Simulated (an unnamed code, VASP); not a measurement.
## MoS2: VASP beside the unnamed code

File INCAR:

```
PREC = Accurate
ENCUT = 520
EDIFF = 1E-6
ISMEAR = 0
SIGMA = 0.05
LREAL = False
LASPH = True
NELM = 80
ALGO = Normal
ISIF = 2
LWAVE = False
LCHARG = False
GGA = PE
IVDW = 12
NBANDS = 20
```

Contents of KPOINTS:

```
Automatic mesh
0
Gamma
  12 12 12
```

POSCAR

```
MoS2
1.0
    1.5291801475      0.8828725698      5.9065869609
   -1.5291801475      0.8828725698      5.9065869609
    0.0000000000     -1.7657451397      5.9065869609
Mo S
1 2
Direct
    0.0000172715      0.0000172715      0.0000172715
    0.7535591261      0.7535591261      0.7535591261
    0.5797236024      0.5797236024      0.5797236024
```

Input for the unnamed code:

```yaml
crystal:
  lattice:
    - [1.5291801475, 0.8828725698, 5.9065869609]
    - [-1.5291801475, 0.8828725698, 5.9065869609]
    - [0.0, -1.7657451397, 5.9065869609]
  atoms:
    - { symbol: Mo, position: [1.72715e-05, 1.72715e-05, 1.72715e-05] }
    - { symbol: S, position: [0.7535591261, 0.7535591261, 0.7535591261] }
    - { symbol: S, position: [0.5797236024, 0.5797236024, 0.5797236024] }
basis:
  ecutwfc: 420
kpoints:
  mp_grid: { grid: [12, 12, 12] }
hamiltonian:
  xc: pbe
  dispersion: d3bj
scf:
  occupations: { method: gaussian, width: 0.05 }
  initial_density: { chi_scale: 0.1 }
output:
  forces: true
  eigenvalues: true
  stress: true
```

Alike in both runs: task single point; functional PBE; dispersion D3(BJ); k mesh 12 × 12 × 12; occupations gaussian, width 0.05 eV; no spin polarisation.

|  | VASP | unnamed code |
| --- | --- | --- |
| version | VASP 6.6.1 | unnamed code |
| potentials or method | VASP PAW PBE potentials, release 64 (Mo_sv, S) | scalar-relativistic, plane waves, PAW |
| plane-wave cutoff (eV) | 520 | 420 |
| valence electrons in the cell | 26 | 26 |

The unnamed code gave:

| Property | Result |
| --- | --- |
| gap on the k mesh at the Fermi level (eV) | 0.76 |
| pressure (GPa) | 13.9 |
| traceless stress, the component that is largest in VASP (GPa) | -1.08 |
| rms of the force components (eV/Å) | 0.543 |

Q: Which values does VASP return?

A: gap on the k mesh at the Fermi level (eV): 0.78; pressure (GPa): 13.7; traceless stress, the component that is largest in VASP (GPa): -1.13; rms of the force components (eV/Å): 0.533.

Atom by atom the forces differ by 0.010 eV/Å (rms over components).

Time and hardware:

|  | VASP | unnamed code |
| --- | --- | --- |
| wall time | not given | 14 s |
| run on | 1 core | 2 threads |
| processor | Intel Xeon 6975P-C (Granite Rapids) | Intel Xeon at 2.5 GHz (Skylake/Cascade Lake) |
| launch command | `mpirun -np 1 vasp_std > vasp.out` | `dft run input.yaml --threads 2 --pin off --max-ram 5120MiB --backend cpu --events-out ev --progress --plain --runs-dir out` |

Each run was timed once on a host shared with other jobs, which can slow it. A time includes anything else that the run computed. The unnamed code was a development build. These times show the scale of the cost.
